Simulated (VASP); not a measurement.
Runs of VASP 6.6.1 on FeSi. The structure is that of space group F-43m (No. 216), or close to it. The cells are those of the table. 

```tsv
task	level	cell	k mesh	cutoff (eV)	gap on the mesh (eV)	pressure (GPa)	moment (μB)
single point	PBE	a = 3.534 Å, angles 60.0°, 2 atoms	6 × 6 × 6	520	none	11.3	0.79
single point	PBE	a = 3.647 Å, angles 60.0°, 2 atoms	8 × 8 × 8	520	none	(b)	0.92
relaxation of cell and atoms	PBE	relaxed from a = 3.534 Å, angles 60.0°, 2 atoms	8 × 8 × 8	600	0.06	-0.1	0.00
single point	r2SCAN	a = 3.660 Å, angles 60.0°, 2 atoms	14 × 14 × 14	520	none	6.2	(a)
single point	PBE	a = 3.660 Å, angles 60.0°, 2 atoms	14 × 14 × 14	520	none	0.0	1.10
```

Alike in all rows: potentials or basis VASP PAW PBE potentials, release 64 (Fe, Si); spin collinear, ferromagnetic start; smearing gaussian 0.1 eV.

Problem. Estimate the missing entries.

Solution. (a) 2.00; (b) 0.2.

Caveats: some runs use coarse meshes; the moments typed at the start vanished in this run (at least some runs); the cell stands under pressure (at least some runs); the PAW data sets were made with another functional, which shifts forces and pressure a little (at least some runs).

A k mesh can miss the band edges.

A gap of «none» marks levels without a gap at the run's occupations.

Wall times with 2 atoms in the input: PBE single point (3 runs), 13 to 67 s each; PBE cell relaxation, 50 s; r2SCAN single point, 4.7 min. They ran on one MPI rank of Intel Xeon 6975P-C (Granite Rapids). Launch command: `mpirun -np 1 vasp_std > vasp.out`. The times give a sense of scale, and aren't a controlled comparison. The hosts were shared with other jobs, which can slow a run.
